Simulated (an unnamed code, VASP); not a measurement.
# One calculation of Al3Cu, two programs

Contents of INCAR:

```
SYSTEM = Al3Cu
ALGO = Normal
EDIFF = 1E-7
EDIFFG = -0.01
ENCUT = 600
GGA = PE
GGA_COMPAT = .False.
IBRION = 2
ISIF = 3
ISMEAR = 0
LASPH = .True.
LCHARG = .False.
LREAL = .False.
LWAVE = .False.
NELM = 120
NELMIN = 4
NSW = 100
PREC = Accurate
SIGMA = 0.1
```

The input KPOINTS:

```
k-points
0
Gamma
  10 10 16
  0 0 0
```

File POSCAR:

```
Al3Cu
1.0
    2.7626357900     -3.9069570100      0.0000000000
    2.7626357900      3.9069570100      0.0000000000
    0.0000000000      0.0000000000      2.7626357900
Al Cu
3 1
Direct
    0.0000000000      0.5000000000      0.0000000000
    0.5000000000      0.0000000000      0.0000000000
    0.5000000000      0.5000000000      0.5000000000
    0.0000000000      0.0000000000      0.5000000000
```

Input for the unnamed code:

```yaml
crystal:
  lattice:
    - [2.76263579, -3.90695701, 0.0]
    - [2.76263579, 3.90695701, 0.0]
    - [0.0, 0.0, 2.76263579]
  atoms:
    - { symbol: Al, position: [0.0, 0.5, 0.0] }
    - { symbol: Al, position: [0.5, 0.0, 0.0] }
    - { symbol: Al, position: [0.5, 0.5, 0.5] }
    - { symbol: Cu, position: [0.0, 0.0, 0.5] }
basis:
  ecutwfc: 420
kpoints:
  mp_grid: { grid: [10, 10, 16] }
hamiltonian:
  xc: pbe
scf:
  occupations: { method: gaussian, width: 0.1 }
output:
  forces: true
  stress: true
  eigenvalues: true
  write_density: true
  write_potential: true
  elf: true
  volumetric_format: npy
relax:
  adjacent_minimum: "off"
  f_tol: 0.01
  max_steps: 80
  cell: { stress_tol: 0.05 }
```

Alike in both runs: task relaxation of cell and atoms; functional PBE; k mesh 10 × 10 × 16; occupations gaussian, width 0.1 eV; no spin polarisation.

```csv
,VASP,unnamed code
version,VASP 6.6.1,unnamed code
potentials or method,"VASP PAW PBE potentials, release 64 (Al, Cu)","scalar-relativistic, plane waves, PAW"
plane-wave cutoff (eV),600,420
valence electrons in the cell,20,28
```

```tsv
	VASP	unnamed code	unnamed code less VASP
gap on the k mesh at the Fermi level, each at its own relaxed structure (eV)	none	none	-
relaxed volume (Å³/atom)	15.15	15.12	-0.033
relaxed length of the cell vector where the two differ most in proportion (Å)	4.770	4.766	-0.0038
```

A gap of «none» marks a metal or a gap that the smearing closes. VASP's potentials hold 20 valence electrons a cell and the unnamed code's 28, so a difference there can come from the potentials and not from the codes.

Time and hardware:

|  | unnamed code | VASP |
| --- | --- | --- |
| wall time | 68 s | not given |
| run on | 1 thread | 1 core |
| processor | Intel Xeon Platinum 8488C (Sapphire Rapids) | virtual AMD Turin |
| launch command | `dft run input.yaml --threads 1 --pin off --max-ram 2560MiB --backend cpu --events-out ev --progress --plain --runs-dir out` | `mpirun -np 1 vasp_std > vasp.out` |

Each time is that of a single run on a host shared with other jobs, which can slow it. The unnamed code's time covers its whole relaxation, of 6 steps. The unnamed code was a development build. These times show the scale of the cost.
